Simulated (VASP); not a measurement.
**ZnSe7: single point with PBE**

The system is ZnSe7.

```xyz
8
Lattice="7.7666 0.0000 0.0000 0.0000 7.7666 0.0000 0.0000 0.0000 7.7666" Properties=species:S:1:pos:R:3 pbc="T T T"
Zn    0.0000    0.0000    0.0000
Se    6.6325    3.8833    3.8833
Se    1.1340    3.8833    3.8833
Se    3.8833    6.6325    3.8833
Se    3.8833    1.1340    3.8833
Se    3.8833    3.8833    6.6325
Se    3.8833    3.8833    1.1340
Se    3.8833    3.8833    3.8833
```

The cell was generated, and may not be a known phase.

```
Program             : VASP 6.6.1
Task                : single point
Functional          : PBE
Potentials or basis : VASP PAW PBE potentials, release 64 (Zn, Se)
Cutoff              : 500 eV
k mesh              : 3 × 3 × 3
Occupations         : gaussian, width 0.2 eV
Spin                : no spin polarisation
```

| Item | Value |
| --- | --- |
| Pressure | 0.0 GPa |
| Largest force | 0.028 eV/Å |
| Band gap on the k mesh | zero (bands 27 and 28 overlap by 0.45 eV) |

Forces in eV/Å, atoms in the order of the input:
```
Zn   0.000  0.000  0.000
Se  -0.028  0.000  0.000
Se   0.028  0.000  0.000
Se   0.000 -0.028  0.000
Se   0.000  0.028  0.000
Se   0.000  0.000 -0.028
Se   0.000  0.000  0.028
Se   0.000  0.000  0.000
```

Levels at points of the mesh, in eV from the Fermi level:
```tsv
k point	band 25	band 26	band 27	band 28	band 29	band 30
(0.00, 0.00, 0.00)	-0.95	-0.95	-0.95	-0.52	0.67	0.67
```

Wall time 82 s on 1 thread of Intel(R) Xeon(R) Processor (Emerald Rapids) (shared host), peak memory 0.47 GiB.

Caveat: semilocal functionals underestimate gaps, and a narrow one can read as zero.
